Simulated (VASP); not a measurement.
A run of VASP 6.6.1 is set up as follows.

File POSCAR:

```
ZrRh3
1.0
    3.8213400000     -0.0327900000      0.0377900000
   -0.0327900000      4.0004900000     -0.0223000000
    0.0377900000     -0.0223000000      3.9274400000
Zr Rh
1 3
Direct
    0.9778600000      0.0337800000      0.9812100000
    0.9786706565      0.4950399732      0.4999969948
    0.5037200000      0.9996000000      0.5199400000
    0.5150500000      0.5326800000      0.9447800000
```

File INCAR.step1:

```
  ALGO = Normal
  EDIFF = 1E-4
  ENCUT = 520
  GGA = PE
  ISMEAR = -1
  LASPH = True
  LCHARG = False
  LREAL = False
  LWAVE = True
  NBANDS = 36
  NELM = 60
  PREC = Accurate
  SIGMA = 0.15
```

INCAR.step2

```
  ALGO = Normal
  EDIFF = 1E-7
  ENCUT = 520
  ISIF = 2
  ISMEAR = -1
  ISTART = 1
  LASPH = True
  LCHARG = False
  LMIXTAU = True
  LREAL = False
  LWAVE = False
  METAGGA = R2SCAN
  NBANDS = 36
  NELM = 60
  PREC = Accurate
  SIGMA = 0.15
```

Contents of KPOINTS:

```
k-points
0
Gamma
  4 4 4
```

Potentials or basis: VASP PAW PBE potentials, release 64 (Zr_sv, Rh_pv).

Run with:

```bash
$ cat potpaw_PBE.64/Zr_sv/POTCAR potpaw_PBE.64/Rh_pv/POTCAR > POTCAR
$ cp INCAR.step1 INCAR
$ mpirun -np 1 vasp_std > vasp.out
$ cp INCAR.step2 INCAR
$ mpirun -np 1 vasp_std > vasp.out
```

(1) Predict the largest force.

(2) What does it give for the pressure?

Results:

(1) 3.562 eV/Å.

(2) 11.3 GPa.

Caveat: the k points lie up to 0.41 Å⁻¹ apart; the PAW data sets were made with another functional, which shifts forces and pressure a little.

Cost: the r2SCAN single point behind this (4 atoms in its input) needed 2.1 min (wall time) on one MPI rank of Intel Xeon 6975P-C (Granite Rapids). The host was shared with other jobs.
